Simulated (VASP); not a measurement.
A run of VASP 6.6.1 is set up as follows.

INCAR

```
SYSTEM = PdF
PREC = Accurate
ENCUT = 600
EDIFF = 1E-6
ISMEAR = -1
SIGMA = 0.05
LREAL = .False.
LASPH = .True.
NELM = 120
ALGO = Normal
ISIF = 2
LWAVE = .False.
LCHARG = .False.
NBANDS = 16
GGA_COMPAT = .False.
```

File KPOINTS:

```
Automatic mesh
0
Gamma
  16 16 16
  0 0 0
```

Contents of POSCAR:

```
PdF
1.0
    0.0000000000      2.2916648059      2.2916648059
    2.2916648059      0.0000000000      2.2916648059
    2.2916648059      2.2916648059      0.0000000000
Pd F
1 1
Direct
    0.0000000000      0.0000000000      0.0000000000
    0.2500000000      0.2500000000      0.2500000000
```

Potentials or basis: VASP PAW LDA potentials, release 64 (Pd, F).

Run with:

```sh
$ cat potpaw_LDA.64/Pd/POTCAR potpaw_LDA.64/F/POTCAR > POTCAR
$ mpirun -np 1 vasp_std > vasp.out
```

Q: Predict the band gap on the k mesh.

A: Zero (an odd number of electrons rules out a gap without spin polarisation).

Q: Predict the pressure.

A: 46.7 GPa.

Caveat: the cell stands under pressure; an odd number of electrons without spin polarisation forces a metal; a magnetic or distorted state may lie lower.

The LDA single point behind this (2 atoms in its input) took 52 s on one MPI rank of Intel Xeon 8481C. The host was shared with other jobs.
